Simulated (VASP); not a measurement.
# NiO (rocksalt type) (Fm-3m) in VASP: further runs, part 2 of 2

VASP 6.6.1. Earlier steps stand in the parts before.

### Step 6. Relaxation of cell and atoms, PBE, collinear spin, ferromagnetic start

This run uses another cell than the first one, of 11.12 Å³/atom.

Contents of INCAR:

```
SYSTEM = NiO
ALGO = Normal
EDIFF = 1E-6
EDIFFG = -0.005
ENCUT = 600
GGA = PE
IBRION = 2
ISIF = 3
ISMEAR = -1
ISPIN = 2
LASPH = .TRUE.
LCHARG = .FALSE.
LMAXMIX = 4
LORBIT = 11
LREAL = .FALSE.
LWAVE = .FALSE.
MAGMOM = 1.5 0
NELM = 150
NSW = 100
PREC = Accurate
SIGMA = 0.03
```

Contents of KPOINTS:

```
k-points
0
G
  16 16 16
  0 0 0
```

Contents of POSCAR:

```
NiO
1.0
    0.0000000000      2.2322827293      2.2322827293
    2.2322827293      0.0000000000      2.2322827293
    2.2322827293      2.2322827293      0.0000000000
Ni O
1 1
Direct
    0.0000000000      0.0000000000      0.0000000000
    0.5000000000      0.5000000000      0.5000000000
```

Potentials or basis: VASP PAW PBE potentials, release 64 (Ni, O).

The run is started by

```sh
cat potpaw_PBE.64/Ni/POTCAR potpaw_PBE.64/O/POTCAR > POTCAR
mpirun -np 1 vasp_std > vasp.out
```

OUTCAR:

```text
SYSTEM = NiO
   EDIFF = 1E-6
   EDIFFG = -0.005
   ENCUT = 600
   GGA = PE
   IBRION = 2
   ISIF = 3
   ISMEAR = -1
   ISPIN = 2
   LASPH = .TRUE.
   LORBIT = 11
   LREAL = .FALSE.
   NELM = 150
   NSW = 100
   PREC = Accurate

 ion  position               nearest neighbor table
   1  0.000  0.000  0.000-   2 2.23   2 2.23   2 2.23   2 2.23   2 2.23   2 2.23
   2  0.500  0.500  0.500-   1 2.23   1 2.23   1 2.23   1 2.23   1 2.23   1 2.23

  LATTYP: Found a face centered cubic cell.
 ALAT       =     4.4645654586

  Lattice vectors:

 A1 = (   0.0000000000,   2.2322827293,   2.2322827293)
 A2 = (   2.2322827293,   0.0000000000,   2.2322827293)
 A3 = (   2.2322827293,   2.2322827293,   0.0000000000)

Analysis of symmetry for initial positions (statically):
=====================================================================
 Subroutine PRICEL returns:
 Original cell was already a primitive cell.

 Routine SETGRP: Setting up the symmetry group for a
[... 650 lines left out ...]
      7       5.3220      1.00000
      8       5.3342      1.00000
      9       5.6625      1.00000
     10       9.6845      0.00000
     11      23.2793      0.00000
     12      25.1157      0.00000
     13      26.4573      0.00000

 [... further k-points ...]

 spin component 2

 k-point     1 :       0.0000    0.0000    0.0000
  band No.  band energies     occupation
      1     -12.1461      1.00000
      2       5.1666      1.00000
      3       5.1666      1.00000
      4       5.1666      1.00000
      5       5.7605      1.00000
      6       5.7607      1.00000
      7       5.7608      1.00000
      8       6.9972      1.00000
      9       6.9974      1.00000
     10       9.3064      0.00000
     11      25.2680      0.00000
     12      26.5085      0.00000
     13      26.5088      0.00000
[... 397 lines left out ...]
  FREE ENERGIE OF THE ION-ELECTRON SYSTEM (eV)
  ---------------------------------------------------
  free  energy   TOTEN  =       -11.4913525384 eV

  energy  without entropy=      -11.4878151652  energy(sigma->0) =      -11.48958385

 reached required accuracy - stopping structural energy minimisation

 total charge

# of ion       s       p       d       tot
------------------------------------------
    1        0.324   0.387   8.231   8.942
    2        1.552   3.414   0.000   4.967
--------------------------------------------------
tot          1.877   3.801   8.231  13.908

 magnetization (x)

# of ion       s       p       d       tot
------------------------------------------
    1        0.011   0.015   1.426   1.452
    2        0.027   0.244   0.000   0.271
--------------------------------------------------
tot          0.039   0.258   1.426   1.723
```

OSZICAR:

```text
N       E                     dE             d eps       ncg     rms          rms(c)
DAV:   1     0.961544832026E+02    0.96154E+02   -0.83628E+03  7676   0.161E+03
DAV:   2    -0.625532536118E+01   -0.10241E+03   -0.90033E+02  8206   0.295E+02
[... 34 lines left out ...]
DAV:   4    -0.114932697194E+02    0.58868E-02   -0.19432E-02 10708   0.293E+00    0.425E-01
DAV:   5    -0.114918401085E+02    0.14296E-02   -0.22692E-03 11084   0.690E-01    0.299E-01
DAV:   6    -0.114913531212E+02    0.48699E-03   -0.80400E-04  9012   0.433E-01    0.132E-01
DAV:   7    -0.114913604270E+02   -0.73058E-05   -0.30769E-04 10266   0.304E-01    0.725E-02
DAV:   8    -0.114913523244E+02    0.81027E-05   -0.67278E-05 10858   0.141E-01    0.165E-02
DAV:   9    -0.114913525384E+02   -0.21403E-06   -0.71416E-06  8055   0.393E-02
   3 F= -.11491353E+02 E0= -.11489584E+02  d E =-.272489E+00  mag=     1.7681
```

CONTCAR:

```text
NiO
   1.00000000000000
     0.0000000000000000    2.1049657517430846    2.1049657517430846
     2.1049657517430846    0.0000000000000000    2.1049657517430846
     2.1049657517430846    2.1049657517430846    0.0000000000000000
  Ni              O
     1     1
Direct
     0.0000000000000000    0.0000000000000000    0.0000000000000000
     0.5000000000000000    0.5000000000000000    0.5000000000000000

  0.00000000E+00  0.00000000E+00  0.00000000E+00
  0.00000000E+00  0.00000000E+00  0.00000000E+00
```

Wall time 2.3 min (1 thread of Intel Xeon 6975P-C (Granite Rapids), shared host); peak memory 0.25 GiB.

What came out:

- Free energy: -11.4914 eV
- Relaxed volume: 9.33 Å³/atom
- Relaxed cell: a = 2.977 Å, b = 2.977 Å, c = 2.977 Å, α = 60.00°, β = 60.00°, γ = 60.00°
- Space group after relaxing (to 0.1 Å): Fm-3m (No. 225)
- Energy gained by relaxing: 136.2 meV/atom
- Ionic steps: 3
- Pressure after relaxing: 0.1 GPa
- Net moment: 1.77 μB per cell
- Site moments: Ni +1.45; O +0.27 μB
- Valence electrons inside the program's atomic spheres: Ni 8.94; O 4.97

The path:
```csv
step,energy change (eV),largest force (eV/Å),pressure (GPa),volume (Å³)
1,0.0000,0.0000,-20.97,22.25
2,-0.2537,0.0000,8.01,17.88
3,-0.2725,0.0000,0.07,18.65
```

Final structure:
```
CELL_PARAMETERS angstrom
0.00000 2.10497 2.10497
2.10497 0.00000 2.10497
2.10497 2.10497 0.00000
ATOMIC_POSITIONS crystal
Ni 0.00000 0.00000 0.00000
O 0.50000 0.50000 0.50000
```

Caveat: the volume moved by over 15 % at a fixed basis, so the end points are rough; a cell with one magnetic atom can't hold antiferromagnetic order, which such compounds often take; semilocal functionals often make such compounds metallic where correlation or magnetic order opens a gap, which also shifts bond lengths.

### Step 7. The runs side by side

```csv
task,level,potentials or basis,cell,cutoff (eV),gap on the mesh (eV),pressure (GPa),moment (μB)
single point,PBE,"VASP PAW PBE potentials, release 64 (Ni, O)","a = 2.982 Å, angles 60.0°, 2 atoms",520,none,-0.4,1.78
single point,LDA,"VASP PAW LDA potentials, release 64 (Ni, O)","a = 2.982 Å, angles 60.0°, 2 atoms",520,none,-24.6,0.14
single point,PBEsol,"VASP PAW PBE potentials, release 64 (Ni, O)","a = 2.982 Å, angles 60.0°, 2 atoms",520,none,-12.0,1.55
relaxation of cell and atoms,PBE,"VASP PAW PBE potentials, release 64 (Ni, O)","relaxed from a = 3.157 Å, angles 60.0°, 2 atoms",600,none,0.1,1.77
```

Alike in all rows: spin collinear, ferromagnetic start; k mesh 16 × 16 × 16; smearing fermi-dirac 0.03 eV.

Caveats: semilocal functionals often make such compounds metallic where correlation or magnetic order opens a gap, which also shifts bond lengths; a cell with one magnetic atom can't hold antiferromagnetic order, which such compounds often take (at least some runs); the cell stands under tension (at least some runs); the PAW data sets were made with another functional, which shifts forces and pressure a little (at least some runs); the volume moved by over 15 % at a fixed basis, so the end points are rough (at least some runs).

Total energies depend on the potentials used, so only differences within one code and one set of settings carry meaning.
